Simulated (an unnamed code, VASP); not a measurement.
## One calculation of B, two programs

File INCAR:

```
PREC     = Accurate       # precision mode
ENCUT    = 520            # plane-wave cutoff, eV
EDIFF    = 1E-7           # SCF threshold, eV
ISMEAR   = -1             # smearing method
SIGMA    = 0.1            # smearing width, eV
LREAL    = False          # projectors in reciprocal space
LASPH    = True           # aspherical terms in the spheres
NELM     = 100            # most SCF steps
ALGO     = Normal         # electronic algorithm
ISIF     = 2              # what is computed and relaxed
LWAVE    = False          # write WAVECAR
LCHARG   = False          # write CHGCAR
GGA      = CA             # functional
NBANDS   = 10             # bands
```

The input KPOINTS:

```
regular mesh
0
Gamma
  22 22 13
```

File POSCAR:

```
B
1.0
   -2.5571883979      2.7498418063      0.8280816925
    2.7498418063     -2.5571883979      0.8280816925
    2.0427036885      2.0427036885     -0.4752366221
B
2
Direct
    0.0679677043      0.9320322957      0.0000000000
    0.6820322957      0.3179677043      0.5000000000
```

Input for the unnamed code:

```yaml
crystal:
  lattice:
    - [-2.5571883979, 2.7498418063, 0.8280816925]
    - [2.7498418063, -2.5571883979, 0.8280816925]
    - [2.0427036885, 2.0427036885, -0.4752366221]
  atoms:
    - { symbol: B, position: [0.0679677043, 0.9320322957, 0.0] }
    - { symbol: B, position: [0.6820322957, 0.3179677043, 0.5] }
hamiltonian:
  xc: lda
  pseudopotentials:
    kind: paw
    paw:
      B: "pseudopotentials/B.paw"
basis:
  ecutwfc: 420
  fft_grid_basis: typed
kpoints:
  mp_grid: { grid: [22, 22, 13], shift: [0, 0, 0] }
magnetization:
  spin_polarized: false
scf:
  occupations: { method: fermi_dirac, width: 0.1 }
  lower_state_search: "off"
output:
  stress: true
```

Alike in both runs: task single point; functional LDA; k mesh 22 × 22 × 13; occupations fermi-dirac, width 0.1 eV; no spin polarisation.

```csv
,VASP,unnamed code
version,VASP 6.6.1,unnamed code
potentials or method,"VASP PAW LDA potentials, release 64 (B), cutoff 520 eV","plane waves (420 eV) with PAW, scalar-relativistic"
valence electrons in the cell,6,6
```

The unnamed code gave:

| Property | Result |
| --- | --- |
| pressure (GPa) | -19.0 |
| traceless stress, the component that is largest in VASP (GPa) | -16.21 |

Task: What did VASP give for the same quantities?

Result: Pressure (GPa): -18.9; traceless stress, the component that is largest in VASP (GPa): -16.15.

LDA's correlation is that of Perdew and Zunger in VASP and of Perdew and Wang (1992) in the unnamed code.

Run times:

|  | unnamed code | VASP |
| --- | --- | --- |
| wall time | 4.9 s | not given |
| run on | 2 threads | 1 core |
| processor | Arm Neoverse V1 | Intel Xeon 6975P-C (Granite Rapids) |
| launch command | not recorded | `mpirun -np 1 vasp_std > vasp.out` |

Each time is that of a single run on a host shared with other jobs, which can slow it. A time includes anything else that the run computed. The unnamed code was a development build.
